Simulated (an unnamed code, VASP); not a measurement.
AlN in VASP and in the unnamed code

```
CELL_PARAMETERS angstrom
9.33600 0.00000 0.00000
0.00000 9.96400 0.00000
0.00000 0.00000 21.78850
ATOMIC_POSITIONS crystal
Al 0.16667 0.00000 0.11474
Al 0.00000 0.25000 0.15597
Al 0.99999 0.00477 0.23937
Al 0.16666 0.25559 0.27819
Al 0.16667 0.00157 0.36552
Al 0.00000 0.26719 0.39156
Al 0.16667 0.50000 0.11474
Al 0.00000 0.75000 0.15597
Al 0.00000 0.50476 0.23936
Al 0.16666 0.75558 0.27819
Al 0.16665 0.50157 0.36553
Al 0.99999 0.76725 0.39158
Al 0.50000 0.00000 0.11474
Al 0.33333 0.25000 0.15597
Al 0.33333 0.00476 0.23936
Al 0.50000 0.25558 0.27819
Al 0.50000 0.00157 0.36552
Al 0.33333 0.26723 0.39156
Al 0.50000 0.50000 0.11474
Al 0.33333 0.75000 0.15597
Al 0.33333 0.50477 0.23937
Al 0.50000 0.75560 0.27819
Al 0.49999 0.50158 0.36552
Al 0.33333 0.76722 0.39157
Al 0.83333 0.00000 0.11474
Al 0.66667 0.25000 0.15597
Al 0.66667 0.00476 0.23936
Al 0.83333 0.25560 0.27819
Al 0.83332 0.00157 0.36552
Al 0.66667 0.26723 0.39157
Al 0.83333 0.50000 0.11474
Al 0.66667 0.75000 0.15597
Al 0.66666 0.50477 0.23936
Al 0.83333 0.75558 0.27819
Al 0.83334 0.50157 0.36553
Al 0.66666 0.76721 0.39158
N 0.16667 0.18850 0.11474
N 0.00000 0.43850 0.15597
N 0.00000 0.19471 0.24019
N 0.16667 0.44549 0.27885
N 0.16667 0.19234 0.36295
N 0.99999 0.44358 0.40104
N 0.16667 0.68850 0.11474
N 0.00000 0.93850 0.15597
N 0.00000 0.69471 0.24018
N 0.16666 0.94548 0.27884
N 0.16665 0.69236 0.36296
N 0.00000 0.94365 0.40104
N 0.50000 0.18850 0.11474
N 0.33333 0.43850 0.15597
N 0.33333 0.19471 0.24019
N 0.50000 0.44548 0.27885
N 0.50000 0.19235 0.36296
N 0.33332 0.44363 0.40104
N 0.50000 0.68850 0.11474
N 0.33333 0.93850 0.15597
N 0.33333 0.69471 0.24019
N 0.50000 0.94549 0.27884
N 0.49999 0.69235 0.36295
N 0.33334 0.94361 0.40104
N 0.83333 0.18850 0.11474
N 0.66667 0.43850 0.15597
N 0.66667 0.19471 0.24019
N 0.83333 0.44549 0.27885
N 0.83332 0.19235 0.36295
N 0.66667 0.44363 0.40104
N 0.83333 0.68850 0.11474
N 0.66667 0.93850 0.15597
N 0.66666 0.69471 0.24019
N 0.83333 0.94548 0.27885
N 0.83334 0.69236 0.36296
N 0.66666 0.94361 0.40104
```

Alike in both runs: task single point; functional revPBE; dispersion D3(BJ); k mesh 1 × 1 × 1; occupations gaussian, width 0.03 eV; no spin polarisation.

|  | VASP | unnamed code |
| --- | --- | --- |
| version | VASP 6.6.1 | unnamed code |
| potentials or method | VASP PAW PBE potentials, release 64 (Al, N) | scalar-relativistic, plane waves, PAW |
| plane-wave cutoff (eV) | 520 | 420 |
| valence electrons in the cell | 288 | 288 |

```tsv
	VASP	unnamed code	unnamed code less VASP
rms of the force components (eV/Å)	0.584	0.581	-0.0026
```

VASP's potentials were made for PBE, not for revPBE. The unnamed code's warnings: near symmetry operation missed by atoms, structure snapped to symmetry.

Cost of the runs:

- unnamed code: 5.9 s of wall time on 1 NVIDIA H100 GPU, with 4 threads of an AMD EPYC 7R13 (Zen 3).

Each run was timed once on a host shared with other jobs, which can slow it. A run may also have computed things that aren't shown. The unnamed code was a development build.
